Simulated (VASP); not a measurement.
# Ge2Bi (P6/mmm) in VASP: single point with PBE

Aim: the single point of Ge2Bi with PBE.

Everything below comes from runs of VASP 6.6.1. Logs are shortened: lines on timing, memory, paths and dates and some standing lists are left out, and cuts for length are marked.

### Step 1. The cell of the first run

The structure is hexagonal, space group P6/mmm (No. 191). The conventional cell has a = 4.050 Å, b = 4.050 Å, c = 4.373 Å, α = 90.00°, β = 90.00°, γ = 120.00°. Ge (site symmetry -6m2) has 3 Ge at 2.34 Å and 6 Bi at 3.20 Å within 3.3 Å. Within 4.2 Å of Bi (site symmetry 6/mmm) lie 12 Ge at 3.20 Å and 6 Bi at 4.05 Å.

### Step 2. Single point, PBE

INCAR reads:

```
SYSTEM = Ge2Bi
ALGO     = Normal         ! electronic algorithm
EDIFF    = 1E-6           ! SCF threshold, eV
ENCUT    = 500            ! plane-wave cutoff, eV
GGA      = PE             ! functional
GGA_COMPAT= .False.      
ISIF     = 2              ! what is computed and relaxed
ISMEAR   = 0              ! smearing method
LASPH    = .True.         ! aspherical terms in the spheres
LCHARG   = .False.        ! write CHGCAR
LREAL    = .False.        ! projectors in reciprocal space
LWAVE    = .False.        ! write WAVECAR
NBANDS   = 28             ! bands
NELM     = 120            ! most SCF steps
PREC     = Accurate       ! precision mode
SIGMA    = 0.1            ! smearing width, eV
```

KPOINTS reads:

```
k-points
0
Gamma
  6 6 4
  0 0 0
```

POSCAR reads:

```
Ge2Bi
1.0
    4.0499664620      0.0000000000      0.0000000000
   -2.0249832310      3.5073738405      0.0000000000
    0.0000000000      0.0000000000      4.3728873759
Ge Bi
2 1
Direct
    0.3333333333      0.6666666667      0.5000000000
    0.6666666667      0.3333333333      0.5000000000
    0.0000000000      0.0000000000      0.0000000000
```

Potentials or basis: VASP PAW PBE potentials, release 64 (Ge_d, Bi_d).

Run with:

```console
> cat potpaw_PBE.64/Ge_d/POTCAR potpaw_PBE.64/Bi_d/POTCAR > POTCAR
> mpirun -np 1 vasp_std > vasp.out
```

OUTCAR:

```text
SYSTEM = Ge2Bi
   EDIFF = 1E-6
   ENCUT = 500
   GGA = PE
   ISIF = 2
   ISMEAR = 0
   LASPH = .True.
   LREAL = .False.
   NELM = 120
   PREC = Accurate

 ion  position               nearest neighbor table
   1  0.333  0.667  0.500-   2 2.34   2 2.34   2 2.34   3 3.20   3 3.20   3 3.20   3 3.20   3 3.20
                             3 3.20
   2  0.667  0.333  0.500-   1 2.34   1 2.34   1 2.34   3 3.20   3 3.20   3 3.20   3 3.20   3 3.20
                             3 3.20
   3  0.000  0.000  0.000-   1 3.20   2 3.20   1 3.20   2 3.20   1 3.20   1 3.20   2 3.20   2 3.20
                             2 3.20   2 3.20   1 3.20   1 3.20

  LATTYP: Found a hexagonal cell.
 ALAT       =     4.0499664620
 C/A-ratio  =     1.0797342193

  Lattice vectors:

 A1 = (   4.0499664620,   0.0000000000,   0.0000000000)
 A2 = (  -2.0249832310,   3.5073738405,   0.0000000000)
 A3 = (   0.0000000000,   0.0000000000,   4.3728873759)

Analysis of symmetry for initial positions (statically):
=====================================================================
 Subroutine PRICEL returns:
 Original cell was already a primitive cell.

 Routine SETGRP: Setting up the symmetry group for a
 hexagonal supercell.

 Subroutine GETGRP returns: Found 24 space group operations
 (whereof 24 operations were pure point group operations)
 out of a pool of 24 trial point group operations.

The static configuration has the point symmetry D_6h.

Analysis of symmetry for dynamics (positions and initial velocities):
=====================================================================
 Subroutine PRICEL returns:
 Original cell was already a primitive cell.

 Routine SETGRP: Setting up the symmetry group for a
 hexagonal supercell.

 Subroutine GETGRP returns: Found 24 space group operations
 (whereof 24 operations were pure point group operations)
 out of a pool of 24 trial point group operations.

The dynamic configuration has the point symmetry D_6h.

 Subroutine INISYM returns: Found 24 space group operations
 (whereof 24 operations are pure point group operations),
 and found     1 'primitive' translations

----------------------------------------------------------------------------------------

                                     Primitive cell

  volume of cell :      62.1158

  direct lattice vectors                    reciprocal lattice vectors
     4.049966462  0.000000000  0.000000000     0.246915625  0.142556803  0.000000000
    -2.024983231  3.507373841  0.000000000     0.000000000  0.285113605  0.000000000
     0.000000000  0.000000000  4.372887376     0.000000000  0.000000000  0.228681856

  length of vectors
     4.049966462  4.049966462  4.372887376     0.285113605  0.285113605  0.228681856

  position of ions in fractional coordinates (direct lattice)
     0.333333333  0.666666667  0.500000000
     0.666666667  0.333333333  0.500000000
     0.000000000  0.000000000  0.000000000

  ion indices of the primitive-cell ions
   primitive index   ion index
                 1           1
                 2           2
                 3           3

----------------------------------------------------------------------------------------

 KPOINTS: k-points

Automatic generation of k-mesh.
 Grid dimensions read from file:
 generate k-points for:    6    6    4

 Generating k-lattice:

  Cartesian coordinates                     Fractional coordinates (reciprocal lattice)
     0.041152604  0.023759467  0.000000000     0.166666667 -0.000000000  0.000000000
     0.000000000  0.047518934  0.000000000     0.000000000  0.166666667  0.000000000
     0.000000000  0.000000000  0.057170464     0.000000000  0.000000000  0.250000000

  Length of vectors
     0.047518934  0.047518934  0.057170464

  Shift w.r.t. Gamma in fractional coordinates (k-lattice)
     0.000000000  0.000000000  0.000000000

 Subroutine IBZKPT returns following result:
 ===========================================

 Found     21 irreducible k-points:

 Following reciprocal coordinates:
            Coordinates               Weight
  0.000000  0.000000  0.000000      1.000000
  0.166667  0.000000  0.000000      6.000000
  0.333333  0.000000  0.000000      6.000000
  0.500000  0.000000  0.000000      3.000000
  0.166667  0.166667  0.000000      6.000000
  0.333333  0.166667  0.000000     12.000000
[... 13 lines left out ...]
  0.333333  0.166667  0.500000     12.000000
  0.333333  0.333333  0.500000      2.000000
   k-points           NKPTS =     21   k-points in BZ     NKDIM =     21   number of bands    NBANDS=     28
   number of dos      NEDOS =    301   number of ions     NIONS =      3
   total plane-waves  NPLWV =  28800
   dimension x,y,z NGX =    30 NGY =   30 NGZ =   32
   dimension x,y,z NGXF=    60 NGYF=   60 NGZF=   64
   ions per type =               2   1
   NGX,Y,Z   is equivalent  to a cutoff of  12.31, 12.31, 12.17 a.u.
   NGXF,Y,Z  is equivalent  to a cutoff of  24.63, 24.63, 24.33 a.u.
 SYSTEM =  Ge2Bi
   PREC   = accura    normal or accurate (medium, high low for compatibility)
   ISTART =      0    job   : 0-new  1-cont  2-samecut
   ICHARG =      2    charge: 1-file 2-atom 10-const
   ISPIN  =      1    spin polarized calculation?
   LNONCOLLINEAR =      F non collinear calculations
   LSORBIT =      F    spin-orbit coupling
   LASPH  =      T    aspherical Exc in radial PAW
   ENCUT  =  500.0 eV  36.75 Ry    6.06 a.u.   7.38  7.38  7.97*2*pi/ulx,y,z
   NELM   =    120;   NELMIN=  2; NELMDL= -5     # of ELM steps
   EDIFF  = 0.1E-05   stopping-criterion for ELM
   LREAL  =      F    real-space projection
   EDIFFG = 0.1E-04   stopping-criterion for IOM
   NSW    =      0    number of steps for IOM
   IBRION =     -1    ionic relax: 0-MD 1-quasi-New 2-CG
   NFREE  =      0    steps in history (QN), initial steepest desc. (CG)
   ISIF   =      2    stress and relaxation
   ISYM   =      2    0-nonsym 1-usesym 2-fastsym
   POTIM  = 0.5000    time-step for ionic-motion
   TEBEG  =    0.0;   TEEND  =   0.0 temperature during run
   PSTRESS=    0.0 pullay stress
   NELECT =      43.0000    total number of electrons
   NUPDOWN=      -1.0000    fix difference up-down
   EMIN   =  10.00;   EMAX   =-10.00  energy-range for DOS
   EFERMI =   0.00;   METHOD = LEGACY
   ISMEAR =     0;   SIGMA  =   0.10  broadening in eV -4-tet -1-fermi 0-gaus
   EFERMI_NEDOS =   21; number of points for ismear=-14 and -15
   IALGO  =     38    algorithm
   IMIX   =      4    mixing-type and parameters
     AMIX     =   0.40;   BMIX     =  1.00
     AMIX_MAG =   1.60;   BMIX_MAG =  1.00
  volume/ion in A,a.u.               =      20.71       139.73
  Fermi-wavevector in a.u.,A,eV,Ry     =   1.448206  2.736713 28.535514  2.097301
  Thomas-Fermi vector in A             =   2.566073
   LORBIT       =      0    0 simple, 1 ext, 2 COOP (PROOUT), +10 PAW based schemes
   GGA     = PE    functional components
   LHFCALC =     F    Hartree Fock is set to
   AEXX    =    0.0000 exact exchange contribution
   IVDW    =     0    specifies the selected vdW correction
   LEPSILON=     F    determine dielectric tensor
   LRPA    =     F    only Hartree local field effects (RPA)
 non-spin polarized calculation
 Gauss-broadening in eV      SIGMA  =   0.10
  energy-cutoff  :      500.00
  volume of cell :       62.12
 maximum number of plane-waves:      1612
 NGX is ok and might be reduce to    30

 number of electron      42.9999998 magnetization

 Free energy of the ion-electron system (eV)
  ---------------------------------------------------
  ext. energy  EPLUGINS =         0.00000000
  ---------------------------------------------------
  free energy    TOTEN  =       -10.91133346 eV

  energy without entropy =      -10.90353488  energy(sigma->0) =      -10.90743417

 E-fermi :   8.5443     XC(G=0): -11.2615

 val. band max:        8.4659231676   @ k =   0.0000   0.0000   0.2500
 cond. band min:       8.5859352466   @ k =   0.1667   0.1667   0.0000
 fundamental gap:      0.1200120789
 Fermi energy:         8.5442572233

 k-point     1 :       0.0000    0.0000    0.0000
  band No.  band energies     occupation
      1     -16.6580      2.00000
      2     -16.6116      2.00000
      3     -16.6116      2.00000
      4     -16.5709      2.00000
      5     -16.5709      2.00000
      6     -16.4373      2.00000
[... 20 lines left out ...]
     27      14.7312      0.00000
     28      14.7312      0.00000

 k-point     2 :       0.1667    0.0000    0.0000
  band No.  band energies     occupation
      1     -16.6715      2.00000
      2     -16.6552      2.00000
      3     -16.6355      2.00000
      4     -16.5772      2.00000
      5     -16.5647      2.00000
      6     -16.4065      2.00000
[... 20 lines left out ...]
     27      13.4724      0.00000
     28      14.2870      0.00000

 k-point     3 :       0.3333    0.0000    0.0000
  band No.  band energies     occupation
      1     -16.7236      2.00000
      2     -16.7121      2.00000
      3     -16.6320      2.00000
      4     -16.5886      2.00000
      5     -16.5475      2.00000
      6     -16.4265      2.00000
[... 20 lines left out ...]
     27      14.7855      0.00000
     28      15.7967      0.00000

 k-point     4 :       0.5000    0.0000    0.0000
  band No.  band energies     occupation
      1     -16.7468      2.00000
      2     -16.7341      2.00000
      3     -16.6270      2.00000
      4     -16.5940      2.00000
      5     -16.5346      2.00000
      6     -16.4409      2.00000
[... 485 lines left out ...]
     27      14.8822      0.00000
     28      16.3235      0.00000

 k-point    20 :       0.3333    0.1667    0.5000
  band No.  band energies     occupation
      1     -16.7776      2.00000
      2     -16.6883      2.00000
      3     -16.6364      2.00000
      4     -16.5964      2.00000
      5     -16.5253      2.00000
      6     -16.4502      2.00000
[... 20 lines left out ...]
     27      17.6297      0.00000
     28      18.4657      0.00000

 k-point    21 :       0.3333    0.3333    0.5000
  band No.  band energies     occupation
      1     -16.8016      2.00000
      2     -16.6573      2.00000
      3     -16.6573      2.00000
      4     -16.6030      2.00000
      5     -16.4874      2.00000
      6     -16.4874      2.00000
[... 20 lines left out ...]
     27      16.8656      0.00000
     28      18.4647      0.00000

------------------------ aborting loop because EDIFF is reached ----------------------------------------

  FORCE on cell =-STRESS in cart. coord.  units (eV):
  Direction    XX          YY          ZZ          XY          YZ          ZX
  --------------------------------------------------------------------------------------
  -------------------------------------------------------------------------------------
  Total        8.5510514      8.5510514      4.8820565      0.0000000      0.0000000     -0.0000000
  in kB      220.5607974    220.5607974    125.9248974      0.0000000      0.0000000     -0.0000000
  external PRESSURE =     189.0154974 kB  Pullay stress =       0.0000000 kB

 VOLUME and BASIS-vectors are now :
 -----------------------------------------------------------------------------
  energy-cutoff  :      500.00
  volume of cell :       62.12
      direct lattice vectors                 reciprocal lattice vectors
     4.049966462  0.000000000  0.000000000     0.246915625  0.142556803  0.000000000
    -2.024983231  3.507373841  0.000000000     0.000000000  0.285113605  0.000000000
     0.000000000  0.000000000  4.372887376     0.000000000  0.000000000  0.228681856

 POSITION                                       TOTAL-FORCE (eV/Angst)
 -----------------------------------------------------------------------------------
     -0.00000      2.33825      2.18644         0.000000      0.000000     -0.000000
      2.02498      1.16912      2.18644        -0.000000      0.000000      0.000000
      0.00000      0.00000      0.00000        -0.000000      0.000000      0.000000
 -----------------------------------------------------------------------------------
    total drift:                                0.000000     -0.000000      0.000000

  FREE ENERGIE OF THE ION-ELECTRON SYSTEM (eV)
  ---------------------------------------------------
  free  energy   TOTEN  =       -10.9113334605 eV

  energy  without entropy=      -10.9035348772  energy(sigma->0) =      -10.90743417
```

Wall time 27 s (1 thread of Intel Xeon 8481C, shared host); peak memory 0.18 GiB.

Results:

| Item | Value |
| --- | --- |
| Free energy | -10.9113 eV |
| Pressure | 18.9 GPa |
| Band gap on the k mesh | zero (an odd number of electrons rules out a gap without spin polarisation) |

Caveat: the stress differs along the axes, from 13 to 22 GPa; spin-orbit coupling is left out, which moves the levels of the heavy elements; an odd number of electrons without spin polarisation forces a metal; a magnetic or distorted state may lie lower.

The gap in the log of VASP goes by the Fermi energy; the results here count the filled bands.